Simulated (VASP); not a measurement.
# MgO (P6_3/mmc) in VASP: further runs, part 2 of 2

VASP 6.6.1. The steps go on from the part before.

### 3 G0W0 quasiparticle levels, PBE

POSCAR reads:

```
MgO
1.0
    2.9230552965      0.0000000000      0.0000000000
   -1.4615276482      2.5314401434      0.0000000000
    0.0000000000      0.0000000000      5.0921016473
Mg O
2 2
Direct
    0.0000000000      0.0000000000      0.0000000000
    0.0000000000      0.0000000000      0.5000000000
    0.3333333333      0.6666666667      0.2500000000
    0.6666666667      0.3333333333      0.7500000000
```

INCAR.step1 reads:

```
ALGO     = Normal         # electronic algorithm
EDIFF    = 1E-8           # SCF threshold, eV
ENCUT    = 500            # plane-wave cutoff, eV
GGA      = PE             # functional
ISMEAR   = 0              # smearing method
LASPH    = T              # aspherical terms in the spheres
LCHARG   = F              # write CHGCAR
LREAL    = F              # projectors in reciprocal space
LWAVE    = T              # write WAVECAR
NELM     = 80             # most SCF steps
PREC     = Accurate       # precision mode
SIGMA    = 0.01           # smearing width, eV
```

INCAR.step2 reads:

```
ALGO     = Exact          # electronic algorithm
EDIFF    = 1E-8           # SCF threshold, eV
ENCUT    = 500            # plane-wave cutoff, eV
GGA      = PE             # functional
ISMEAR   = 0              # smearing method
ISTART   = 1            
LASPH    = T              # aspherical terms in the spheres
LCHARG   = F              # write CHGCAR
LOPTICS  = T              # frequency-dependent dielectric function
LREAL    = F              # projectors in reciprocal space
LWAVE    = T              # write WAVECAR
NBANDS   = 58             # bands
NELM     = 1              # most SCF steps
PREC     = Accurate       # precision mode
SIGMA    = 0.01           # smearing width, eV
```

INCAR.step3 reads:

```
ALGO     = EVGW0          # electronic algorithm
EDIFF    = 1E-8           # SCF threshold, eV
ENCUT    = 500            # plane-wave cutoff, eV
ENCUTGW  = 150.0          # cutoff of the response function
GGA      = PE             # functional
ISMEAR   = 0              # smearing method
ISTART   = 1            
LASPH    = T              # aspherical terms in the spheres
LCHARG   = F              # write CHGCAR
LREAL    = F              # projectors in reciprocal space
LWAVE    = F              # write WAVECAR
NBANDS   = 58             # bands
NBANDSGW = 16           
NELMGW   = 1            
NOMEGA   = 96             # frequency points
OMEGAMAX = 30           
PREC     = Accurate       # precision mode
PRECFOCK = Fast         
SIGMA    = 0.01           # smearing width, eV
```

KPOINTS reads:

```
k-points
0
Gamma
  6 6 4
```

Potentials or basis: VASP PAW PBE potentials, release 64 (Mg_GW, O_GW).

Started as:

```sh
cat potpaw_PBE.64/Mg_GW/POTCAR potpaw_PBE.64/O_GW/POTCAR > POTCAR
cp INCAR.step1 INCAR
mpirun -np 1 vasp_std > vasp.out
cp INCAR.step2 INCAR
mpirun -np 1 vasp_std > vasp.out
cp INCAR.step3 INCAR
mpirun -np 1 vasp_std > vasp.out
```

OUTCAR:

```text
EDIFF = 1E-8
   ENCUT = 500
   ENCUTGW = 150.0
   GGA = PE
   ISMEAR = 0
   ISTART = 1
   LASPH = T
   LREAL = F
   NELMGW = 1
   PREC = Accurate
   PRECFOCK = Fast

 ion  position               nearest neighbor table
   1  0.000  0.000  0.000-   3 2.11   4 2.11   3 2.11   4 2.11   4 2.11   3 2.11
   2  0.000  0.000  0.500-   3 2.11   4 2.11   3 2.11   4 2.11   4 2.11   3 2.11
   3  0.333  0.667  0.250-   1 2.11   2 2.11   1 2.11   2 2.11   1 2.11   2 2.11
   4  0.667  0.333  0.750-   1 2.11   2 2.11   1 2.11   2 2.11   1 2.11   2 2.11

  LATTYP: Found a hexagonal cell.
 ALAT       =     2.9230552965
 C/A-ratio  =     1.7420476627

  Lattice vectors:

 A1 = (   2.9230552965,   0.0000000000,   0.0000000000)
 A2 = (  -1.4615276482,   2.5314401434,   0.0000000000)
 A3 = (   0.0000000000,   0.0000000000,   5.0921016473)

Analysis of symmetry for initial positions (statically):
=====================================================================
 Subroutine PRICEL returns:
 Original cell was already a primitive cell.

 Routine SETGRP: Setting up the symmetry group for a
 hexagonal supercell.

 Subroutine GETGRP returns: Found 24 space group operations
 (whereof 12 operations were pure point group operations)
 out of a pool of 24 trial point group operations.

The static configuration has the point symmetry D_3d.
 The point group associated with its full space group is D_6h.

Analysis of symmetry for dynamics (positions and initial velocities):
=====================================================================
 Subroutine PRICEL returns:
 Original cell was already a primitive cell.

[... 104 lines left out ...]
   LSORBIT =      F    spin-orbit coupling
   LASPH  =      T    aspherical Exc in radial PAW
   ENCUT  =  500.0 eV  36.75 Ry    6.06 a.u.   5.33  5.33  9.28*2*pi/ulx,y,z
   NELM   =     60;   NELMIN=  2; NELMDL=  0     # of ELM steps
   EDIFF  = 0.1E-07   stopping-criterion for ELM
   LREAL  =      F    real-space projection
   EDIFFG = 0.1E-06   stopping-criterion for IOM
   NSW    =      0    number of steps for IOM
   IBRION =     -1    ionic relax: 0-MD 1-quasi-New 2-CG
   NFREE  =      0    steps in history (QN), initial steepest desc. (CG)
   ISIF   =      0    stress and relaxation
   ISYM   =      3    0-nonsym 1-usesym 2-fastsym
   POTIM  = 0.5000    time-step for ionic-motion
   TEBEG  =    0.0;   TEEND  =   0.0 temperature during run
   PSTRESS=    0.0 pullay stress
   NELECT =      16.0000    total number of electrons
   NUPDOWN=      -1.0000    fix difference up-down
   EMIN   =  10.00;   EMAX   =-10.00  energy-range for DOS
   EFERMI =   0.00;   METHOD = LEGACY
   ISMEAR =     0;   SIGMA  =   0.01  broadening in eV -4-tet -1-fermi 0-gaus
   EFERMI_NEDOS =   21; number of points for ismear=-14 and -15
   IALGO  =     38    algorithm
   IMIX   =      4    mixing-type and parameters
     AMIX     =   0.40;   BMIX     =  1.00
     AMIX_MAG =   1.60;   BMIX_MAG =  1.00
  volume/ion in A,a.u.               =       9.42        63.57
  Fermi-wavevector in a.u.,A,eV,Ry     =   1.230498  2.325304 20.600925  1.514125
  Thomas-Fermi vector in A             =   2.365344
   LORBIT       =      0    0 simple, 1 ext, 2 COOP (PROOUT), +10 PAW based schemes
   GGA     = PE    functional components
   LHFCALC =     T    Hartree Fock is set to
   PRECFOCK=fast      Normal, Fast or Accurate (Low or Medium for compatibility)
   ENCUT4O =  -1.0   cutoff for four orbital integrals eV
   NKREDX  =     1    reduce k-point grid by
   NKREDY  =     1    reduce k-point grid by
   NKREDZ  =     1    reduce k-point grid by
   AEXX    =    1.0000 exact exchange contribution
   HFSCREEN=    0.0000 screening length (either q_TF or 0.3 A-1)
   HFSCREENC=   0.0000 screening length for correlation (either q_TF or 0.3 A-1)
   ENCUTFOCK=  -1.0 apply spherical cutoff to Coloumb kernel
   IVDW    =     0    specifies the selected vdW correction
   LEPSILON=     F    determine dielectric tensor
   LRPA    =     F    only Hartree local field effects (RPA)
   LRPAFORCE           =     F    calculate RPA forces
   ENCUTGW             = 150.0    cutoff for response function in eV
   ENCUTGWSOFT         = 120.0    soft cutoff for Coulomb kernel in GW response function in eV
   ENCUTLF             =  -1.0    cutoff for local field effects
   NELMGW              =     1    number of iterations in solving QP/BSE equation
   NELMHF              =     1    number of iterations in the inner HF iteration
   NKREDLFX            =     1    NKREDLFY  =   1   NKREDLFZ  =   1
 non-spin polarized calculation
 Gauss-broadening in eV      SIGMA  =   0.01
  energy-cutoff  :      500.00
  volume of cell :       37.68
 maximum number of plane-waves:       991
 NGX is ok and might be reduce to    24
  NGX = 12; NGY = 12; NGZ = 20
   NGX = 11   NGY = 11   NGZ = 19
 maximum number of plane-waves:       164

 QP shifts <psi_nk| G(iteration)W_0 |psi_nk>: iteration 1
 for sc-GW calculations column KS-energies equals QP-energies in previous step
 and V_xc(KS)=  KS-energies - (<T + V_ion + V_H > + <T+V_H+V_ion>^1  + <V_x>^1)

 k-point   1 :       0.0000    0.0000    0.0000
  band No.  KS-energies  QP-energies   sigma(KS)   V_xc(KS)     V^pw_x(r,r')   Z            occupation Imag(sigma)

      1     -14.0946     -16.1124     -21.0339     -18.1285     -29.8964       0.6945       2.0000       1.2335
      2     -12.9929     -15.0115     -22.1532     -19.3335     -30.9387       0.7159       2.0000       1.1714
      3      -1.6623      -3.3188     -16.7090     -14.5296     -21.1222       0.7601       2.0000       0.1438
      4       2.7720       1.7147     -20.5778     -19.2246     -24.9345       0.7814       2.0000       0.0909
      5       2.7720       1.7147     -20.5778     -19.2246     -24.9345       0.7814       2.0000       0.0909
      6       2.7861       1.7669     -20.7403     -19.4412     -24.9059       0.7846       2.0000       0.0851
[... 395 lines left out ...]
      2     -12.5542     -14.5346     -22.5181     -19.7886     -31.3110       0.7255       2.0000       1.1688
      3      -0.2678      -1.8262     -17.6731     -15.6453     -22.0469       0.7685       2.0000       0.1226
      4      -0.2678      -1.8262     -17.6731     -15.6453     -22.0469       0.7685       2.0000       0.1226
      5       0.2827      -1.1648     -18.1601     -16.2833     -22.5608       0.7713       2.0000       0.1169
      6       0.2827      -1.1648     -18.1601     -16.2833     -22.5608       0.7713       2.0000       0.1169
[... 8 lines left out ...]
     15      19.1202      20.8190      -7.3554      -9.4340      -3.0046       0.8173       0.0000      -0.1217
     16      19.1202      20.8190      -7.3554      -9.4340      -3.0046       0.8173       0.0000      -0.1217
```

It took 3.5 min on 1 thread of AMD EPYC 9R45 (Zen 5), shared host; peak memory 0.54 GiB.

What came out:

```yaml
Quasiparticle_gap: 6.83 eV
Least_direct_quasiparticle_gap: 6.83 eV
Band_gap_of_the_starting_levels_on_the_mesh: 4.45 eV
Least_direct_gap_of_the_starting_levels_on_the_mesh: 4.45 eV
```

Caveat: the k points lie up to 0.41 Å⁻¹ apart; bands, screening cutoff and mesh are small and nothing is extrapolated, so the quasiparticle values aren't converged.
